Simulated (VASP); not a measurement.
# InP (F-43m) in VASP: a series of runs

The runs below take InP through single point, with r2SCAN.

Everything below comes from runs of VASP 6.6.1. Logs are shortened: lines on timing, memory, paths and dates and some standing lists are left out, and cuts for length are marked.

## Step 1: The cell of the first run

It takes space group F-43m (No. 216, cubic). Conventional cell: a = 5.908 Å, b = 5.908 Å, c = 5.908 Å, α = 90.00°, β = 90.00°, γ = 90.00°. Within 3.4 Å of In (site symmetry -43m) lie 4 P at 2.56 Å. Within 3.4 Å of P (site symmetry -43m) lie 4 In at 2.56 Å.

## Step 2: Single point, r2SCAN, non-collinear spin, zero start, spin-orbit coupling

POSCAR

```
InP
1.0
    0.0000000000      2.9537876348      2.9537876348
    2.9537876348      0.0000000000      2.9537876348
    2.9537876348      2.9537876348      0.0000000000
In P
1 1
Direct
    0.0000000000      0.0000000000      0.0000000000
    0.2500000000      0.2500000000      0.2500000000
```

INCAR.step1

```
  PREC = Accurate
  ENCUT = 520
  ISMEAR = -1
  SIGMA = 0.02
  LREAL = False
  LASPH = True
  NELM = 150
  MAGMOM = 0 0 0 0 0 0
  LSORBIT = True
  GGA_COMPAT = False
  NBANDS = 30
  GGA = PE
  ALGO = Normal
  EDIFF = 1E-4
  LWAVE = True
  LCHARG = False
```

INCAR.step2

```
  PREC = Accurate
  ENCUT = 520
  EDIFF = 1E-6
  ISMEAR = -1
  SIGMA = 0.02
  LREAL = False
  LASPH = True
  NELM = 150
  ALGO = Normal
  ISIF = 2
  LWAVE = False
  LCHARG = False
  MAGMOM = 0 0 0 0 0 0
  LORBIT = 11
  LSORBIT = True
  GGA_COMPAT = False
  LORBMOM = True
  METAGGA = R2SCAN
  LMIXTAU = True
  NBANDS = 30
  ISTART = 1
```

KPOINTS

```
regular mesh
0
Gamma
  8 8 8
```

Potentials or basis: VASP PAW PBE potentials, release 64 (In_d, P).

Started as:

```
$ cat potpaw_PBE.64/In_d/POTCAR potpaw_PBE.64/P/POTCAR > POTCAR
$ cp INCAR.step1 INCAR
$ mpirun -np 1 vasp_ncl > vasp.out
$ cp INCAR.step2 INCAR
$ mpirun -np 1 vasp_ncl > vasp.out
```

OUTCAR:

```text
PREC = Accurate
   ENCUT = 520
   EDIFF = 1E-6
   ISMEAR = -1
   LREAL = False
   LASPH = True
   NELM = 150
   ISIF = 2
   LORBIT = 11
   LSORBIT = True
   METAGGA = R2SCAN
   ISTART = 1

 ion  position               nearest neighbor table
   1  0.000  0.000  0.000-   2 2.56   2 2.56   2 2.56   2 2.56
   2  0.250  0.250  0.250-   1 2.56   1 2.56   1 2.56   1 2.56

  LATTYP: Found a face centered cubic cell.
 ALAT       =     5.9075752696

  Lattice vectors:

 A1 = (   0.0000000000,   2.9537876348,   2.9537876348)
 A2 = (   2.9537876348,   0.0000000000,   2.9537876348)
 A3 = (   2.9537876348,   2.9537876348,   0.0000000000)

Analysis of symmetry for initial positions (statically):
=====================================================================
 Subroutine PRICEL returns:
 Original cell was already a primitive cell.

 Routine SETGRP: Setting up the symmetry group for a
 face centered cubic supercell.

 Subroutine GETGRP returns: Found 24 space group operations
 (whereof 24 operations were pure point group operations)
 out of a pool of 48 trial point group operations.

The static configuration has the point symmetry T_d .

Analysis of symmetry for dynamics (positions and initial velocities):
=====================================================================
 Subroutine PRICEL returns:
 Original cell was already a primitive cell.

 Routine SETGRP: Setting up the symmetry group for a
 face centered cubic supercell.

 Subroutine GETGRP returns: Found 24 space group operations
 (whereof 24 operations were pure point group operations)
 out of a pool of 48 trial point group operations.

The dynamic configuration has the point symmetry T_d .

Analysis of structural, dynamic, and magnetic symmetry:
=====================================================================
 Subroutine PRICEL returns:
 Original cell was already a primitive cell.

 Routine SETGRP: Setting up the symmetry group for a
 face centered cubic supercell.

 Subroutine GETGRP returns: Found 24 space group operations
 (whereof 24 operations were pure point group operations)
 out of a pool of 48 trial point group operations.

The overall configuration has the point symmetry T_d .

 Subroutine INISYM returns: Found 24 space group operations
 (whereof 24 operations are pure point group operations),
 and found     1 'primitive' translations

----------------------------------------------------------------------------------------

                                     Primitive cell

  volume of cell :      51.5428

  direct lattice vectors                    reciprocal lattice vectors
     0.000000000  2.953787635  2.953787635    -0.169274187  0.169274187  0.169274187
     2.953787635  0.000000000  2.953787635     0.169274187 -0.169274187  0.169274187
     2.953787635  2.953787635  0.000000000     0.169274187  0.169274187 -0.169274187

  length of vectors
     4.177286534  4.177286534  4.177286534     0.293191492  0.293191492  0.293191492

  position of ions in fractional coordinates (direct lattice)
     0.000000000  0.000000000  0.000000000
     0.250000000  0.250000000  0.250000000

  ion indices of the primitive-cell ions
   primitive index   ion index
                 1           1
                 2           2

----------------------------------------------------------------------------------------

 KPOINTS: regular mesh

Automatic generation of k-mesh.
 Grid dimensions read from file:
 generate k-points for:    8    8    8

 Generating k-lattice:

  Cartesian coordinates                     Fractional coordinates (reciprocal lattice)
    -0.021159273  0.021159273  0.021159273     0.125000000  0.000000000  0.000000000
     0.021159273 -0.021159273  0.021159273     0.000000000  0.125000000  0.000000000
     0.021159273  0.021159273 -0.021159273     0.000000000  0.000000000  0.125000000

[... 95 lines left out ...]

 number of electron      18.0000009 magnetization       0.0000000     -0.0000000      0.0000000

 number of electron      18.0000009 magnetization      -0.0000000     -0.0000000     -0.0000000

 Free energy of the ion-electron system (eV)
  ---------------------------------------------------
  ext. energy  EPLUGINS =         0.00000000
  ---------------------------------------------------
  free energy    TOTEN  =       -32.33125934 eV

  energy without entropy =      -32.33125934  energy(sigma->0) =      -32.33125934

 E-fermi :   5.1583     XC(G=0):  -9.7706

 val. band max:        4.7810589358   @ k =   0.0000   0.0000   0.0000
 cond. band min:       5.7831083906   @ k =   0.0000   0.0000   0.0000
 fundamental gap:      1.0020494548
 Fermi energy:         5.1583164257

 k-point     1 :       0.0000    0.0000    0.0000
  band No.  band energies     occupation
      1     -10.3058      1.00000
      2     -10.3058      1.00000
      3     -10.3058      1.00000
      4     -10.3058      1.00000
      5      -9.5233      1.00000
      6      -9.5233      1.00000
[... 781 lines left out ...]
     29      16.0487      0.00000
     30      16.0623      0.00000

 [... further k-points ...]

------------------------ aborting loop because EDIFF is reached ----------------------------------------

  FORCE on cell =-STRESS in cart. coord.  units (eV):
  Direction    XX          YY          ZZ          XY          YZ          ZX
  --------------------------------------------------------------------------------------
  -------------------------------------------------------------------------------------
  Total       -0.0600561     -0.0600561     -0.0600561      0.0000000      0.0000000     -0.0000000
  in kB       -1.8668104     -1.8668104     -1.8668104      0.0000000      0.0000000     -0.0000000
  external PRESSURE =      -1.8668104 kB  Pullay stress =       0.0000000 kB

 VOLUME and BASIS-vectors are now :
 -----------------------------------------------------------------------------
  energy-cutoff  :      520.00
  volume of cell :       51.54
      direct lattice vectors                 reciprocal lattice vectors
     0.000000000  2.953787635  2.953787635    -0.169274187  0.169274187  0.169274187
     2.953787635  0.000000000  2.953787635     0.169274187 -0.169274187  0.169274187
     2.953787635  2.953787635  0.000000000     0.169274187  0.169274187 -0.169274187

 POSITION                                       TOTAL-FORCE (eV/Angst)
 -----------------------------------------------------------------------------------
      0.00000      0.00000      0.00000         0.000000      0.000000      0.000000
      1.47689      1.47689      1.47689        -0.000000     -0.000000     -0.000000
 -----------------------------------------------------------------------------------
    total drift:                               -0.000000     -0.000000     -0.000000

  FREE ENERGIE OF THE ION-ELECTRON SYSTEM (eV)
  ---------------------------------------------------
  free  energy   TOTEN  =       -32.3312593445 eV

  energy  without entropy=      -32.3312593445  energy(sigma->0) =      -32.33125934

 orbital moment (x)

 # of ion     p       d       tot
 ----------------------------------------
  1        -0.000  -0.000  -0.000
  2         0.000   0.000   0.000
 ----------------------------------------
           -0.000  -0.000  -0.000

 orbital moment (y)

 # of ion     p       d       tot
 ----------------------------------------
  1        -0.000  -0.000  -0.000
  2        -0.000   0.000  -0.000
 ----------------------------------------
           -0.000  -0.000  -0.000

 orbital moment (z)

 # of ion     p       d       tot
 ----------------------------------------
  1         0.000  -0.000  -0.000
  2         0.000   0.000   0.000
 ----------------------------------------
            0.000  -0.000  -0.000

 Spin-Orbit-Coupling matrix elements

 Ion:    1  E_soc:     -0.0672201
 l=   1
     0.0000000    -0.0049134    -0.0049134
    -0.0049134     0.0000000    -0.0049134
    -0.0049134    -0.0049134     0.0000000
 l=   2
     0.0000000    -0.0012885     0.0000000    -0.0012885    -0.0050015
    -0.0012885     0.0000000    -0.0037511    -0.0012885    -0.0012504
     0.0000000    -0.0037511     0.0000000    -0.0037511     0.0000000
    -0.0012885    -0.0012885    -0.0037511     0.0000000    -0.0012504
    -0.0050015    -0.0012504     0.0000000    -0.0012504     0.0000000
 l=   3
     0.0000000     0.0000000     0.0000000     0.0000000     0.0000000     0.0000000     0.0000000
     0.0000000     0.0000000     0.0000000     0.0000000     0.0000000     0.0000000     0.0000000
     0.0000000     0.0000000     0.0000000     0.0000000     0.0000000     0.0000000     0.0000000
     0.0000000     0.0000000     0.0000000     0.0000000     0.0000000     0.0000000     0.0000000
     0.0000000     0.0000000     0.0000000     0.0000000     0.0000000     0.0000000     0.0000000
     0.0000000     0.0000000     0.0000000     0.0000000     0.0000000     0.0000000     0.0000000
     0.0000000     0.0000000     0.0000000     0.0000000     0.0000000     0.0000000     0.0000000

 Ion:    2  E_soc:     -0.0010352
 l=   1
     0.0000000    -0.0001725    -0.0001725
    -0.0001725     0.0000000    -0.0001725
    -0.0001725    -0.0001725     0.0000000
 l=   2
     0.0000000     0.0000000     0.0000000     0.0000000     0.0000000
     0.0000000     0.0000000     0.0000000     0.0000000     0.0000000
     0.0000000     0.0000000     0.0000000     0.0000000     0.0000000
     0.0000000     0.0000000     0.0000000     0.0000000     0.0000000
     0.0000000     0.0000000     0.0000000     0.0000000     0.0000000
 l=   3
     0.0000000     0.0000000     0.0000000     0.0000000     0.0000000     0.0000000     0.0000000
     0.0000000     0.0000000     0.0000000     0.0000000     0.0000000     0.0000000     0.0000000
     0.0000000     0.0000000     0.0000000     0.0000000     0.0000000     0.0000000     0.0000000
     0.0000000     0.0000000     0.0000000     0.0000000     0.0000000     0.0000000     0.0000000
     0.0000000     0.0000000     0.0000000     0.0000000     0.0000000     0.0000000     0.0000000
     0.0000000     0.0000000     0.0000000     0.0000000     0.0000000     0.0000000     0.0000000
     0.0000000     0.0000000     0.0000000     0.0000000     0.0000000     0.0000000     0.0000000

 total charge

# of ion       s       p       d       tot
------------------------------------------
    1        0.815   0.781   9.900  11.496
    2        1.018   1.504   0.000   2.522
--------------------------------------------------
tot          1.834   2.284   9.900  14.018

 magnetization (x)

# of ion       s       p       d       tot
------------------------------------------
    1        0.000  -0.000  -0.000  -0.000
    2        0.000  -0.000   0.000   0.000
--------------------------------------------------
tot          0.000  -0.000  -0.000  -0.000

 magnetization (y)

# of ion       s       p       d       tot
------------------------------------------
    1        0.000   0.000   0.000   0.000
    2        0.000   0.000   0.000   0.000
--------------------------------------------------
tot          0.000   0.000   0.000   0.000

 magnetization (z)

# of ion       s       p       d       tot
------------------------------------------
    1       -0.000   0.000  -0.000  -0.000
    2       -0.000  -0.000   0.000  -0.000
--------------------------------------------------
tot         -0.000  -0.000  -0.000  -0.000
```

It took 18 min on 1 thread of Intel Xeon 8259CL, shared host; peak memory 0.42 GiB.

What came out:

```yaml
Free_energy: -32.3313 eV
Pressure: -0.2 GPa
Net_moment: 0.00 μB per cell
Valence_electrons_inside_the_program's_atomic_spheres: In 11.50; P 2.52
```

Moments on the atoms (μB; x, y, z):
```
In  0.00 0.00 0.00
P   0.00 0.00 0.00
```

Caveat: the PAW data sets were made with another functional, which shifts forces and pressure a little.

## Step 3: Single point, r2SCAN, non-collinear spin, zero start, spin-orbit coupling (strain +1.0%)

POSCAR

```
InP
1.0
    0.0000000000      2.9833255112      2.9833255112
    2.9833255112      0.0000000000      2.9833255112
    2.9833255112      2.9833255112      0.0000000000
In P
1 1
Direct
    0.0000000000      0.0000000000      0.0000000000
    0.2500000000      0.2500000000      0.2500000000
```

INCAR.step1

```
PREC     = Accurate       # precision mode
ENCUT    = 520            # plane-wave cutoff, eV
ISMEAR   = -1             # smearing method
SIGMA    = 0.02           # smearing width, eV
LREAL    = F              # projectors in reciprocal space
LASPH    = T              # aspherical terms in the spheres
NELM     = 150            # most SCF steps
MAGMOM   = 0 0 0 0 0 0    # initial moments
LSORBIT  = T              # spin-orbit coupling
GGA_COMPAT= F            
NBANDS   = 30             # bands
GGA      = PE             # functional
ALGO     = Normal         # electronic algorithm
EDIFF    = 1E-4           # SCF threshold, eV
LWAVE    = T              # write WAVECAR
LCHARG   = F              # write CHGCAR
```

INCAR.step2

```
PREC     = Accurate       # precision mode
ENCUT    = 520            # plane-wave cutoff, eV
EDIFF    = 1E-6           # SCF threshold, eV
ISMEAR   = -1             # smearing method
SIGMA    = 0.02           # smearing width, eV
LREAL    = F              # projectors in reciprocal space
LASPH    = T              # aspherical terms in the spheres
NELM     = 150            # most SCF steps
ALGO     = Normal         # electronic algorithm
ISIF     = 2              # what is computed and relaxed
LWAVE    = F              # write WAVECAR
LCHARG   = F              # write CHGCAR
MAGMOM   = 0 0 0 0 0 0    # initial moments
LORBIT   = 11             # projections on sites
LSORBIT  = T              # spin-orbit coupling
GGA_COMPAT= F            
LORBMOM  = T            
METAGGA  = R2SCAN         # meta-GGA
LMIXTAU  = T            
NBANDS   = 30             # bands
ISTART   = 1
```

KPOINTS

```
Automatic mesh
0
Gamma
  8 8 8
```

Potentials or basis: VASP PAW PBE potentials, release 64 (In_d, P).

Started as:

```
$ cat potpaw_PBE.64/In_d/POTCAR potpaw_PBE.64/P/POTCAR > POTCAR
$ cp INCAR.step1 INCAR
$ mpirun -np 1 vasp_ncl > vasp.out
$ cp INCAR.step2 INCAR
$ mpirun -np 1 vasp_ncl > vasp.out
```

Wall time 15 min (1 thread of Intel Xeon 8259CL, shared host); peak memory 0.42 GiB.

It converged, with:

| Item | Value |
| --- | --- |
| Free energy | -32.3206 eV |
| Pressure | -2.1 GPa |
| Net moment | 0.00 μB per cell |
| Valence electrons inside the program's atomic spheres | In 11.46; P 2.51 |

Moments on the atoms (μB; x, y, z):
```
In  0.00 0.00 0.00
P   0.00 0.00 0.00
```

Caveat: the cell differs from its parent crystal (strain +1.0%); the PAW data sets were made with another functional, which shifts forces and pressure a little.
